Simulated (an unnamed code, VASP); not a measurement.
# One calculation of LiCl, two programs

```xyz
2
Lattice="0.0000 2.5648 2.5648 2.5648 0.0000 2.5648 2.5648 2.5648 0.0000" Properties=species:S:1:pos:R:3 pbc="T T T"
Li    0.0000    0.0000    0.0000
Cl    2.5648    2.5648    2.5648
```

Alike in both runs: task single point; functional LDA; k mesh 6 × 6 × 6; occupations gaussian, width 0.1 eV; no spin polarisation.

```csv
,VASP,unnamed code
version,VASP 6.6.1,unnamed code
potentials or method,"VASP PAW LDA potentials, release 64 (Li_sv, Cl)","scalar-relativistic, plane waves, PAW"
plane-wave cutoff (eV),750,420
valence electrons in the cell,10,10
```

```tsv
	VASP	unnamed code	unnamed code less VASP
gap on the k mesh at the Fermi level (eV)	6.00	5.99	-0.011
least direct gap on the mesh (eV)	6.00	5.99	-0.011
pressure (GPa)	-3.3	-3.2	+0.06
```

LDA's correlation is that of Perdew and Zunger in VASP and of Perdew and Wang (1992) in the unnamed code.

Cost of the runs:

|  | VASP | unnamed code |
| --- | --- | --- |
| wall time | not given | 0.59 s |
| run on | 1 core | 1 thread |
| processor | Intel Xeon 8259CL | Arm Neoverse V2 |
| launch command | `mpirun -np 1 vasp_std > vasp.out` | `dft run input.yaml --threads 1 --pin off --max-ram 1228MiB --backend cpu --events-out ev --progress --plain --runs-dir out` |

Each run was timed once on a host shared with other jobs, which can slow it. A time includes anything else that the run computed. The unnamed code was a development build.
